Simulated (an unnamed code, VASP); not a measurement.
## Al2Au: VASP beside the unnamed code

```
Al Au
1.0
     4.28562    0.00000    0.00000
    -2.14281    3.71145    0.00000
     0.00000    0.00000   23.74798
Al Au
6 3
Direct
  0.00000 0.00000 0.32535
  0.33333 0.66667 0.38851
  0.66667 0.33333 0.46473
  0.00000 0.00000 0.53527
  0.33333 0.66667 0.61149
  0.66667 0.33333 0.67465
  0.66667 0.33333 0.35370
  0.33333 0.66667 0.50000
  0.00000 0.00000 0.64630
```

Alike in both runs: task single point; functional PBE; k mesh 9 × 9 × 1; occupations gaussian, width 0.1 eV; non-collinear spin, spin-orbit coupling.

|  | VASP | unnamed code |
| --- | --- | --- |
| version | VASP 6.6.1 | unnamed code |
| potentials or method | VASP PAW PBE potentials, release 64 (Al, Au) | plane waves, PAW |
| plane-wave cutoff (eV) | 520 | 420 |
| valence electrons in the cell | 51 | 75 |

|  | VASP | unnamed code | unnamed code less VASP |
| --- | --- | --- | --- |
| rms of the force components (eV/Å) | 0.014 | 0.015 | +0.0007 |

VASP's potentials hold 51 valence electrons a cell and the unnamed code's 75, so a difference there can come from the potentials and not from the codes. The unnamed code's warnings: xc potential rough in thin density.

Cost of the runs:

- unnamed code: 5.4 min of wall time on 2 threads of an Intel Xeon Platinum 8488C (Sapphire Rapids), started by `dft run input.yaml --threads 2 --pin off --max-ram 4096MiB --backend cpu --events-out ev --progress --plain --runs-dir out`.

Each run was timed once on a host shared with other jobs, which can slow it. A time includes anything else that the run computed. The unnamed code was a development build. These times show the scale of the cost.
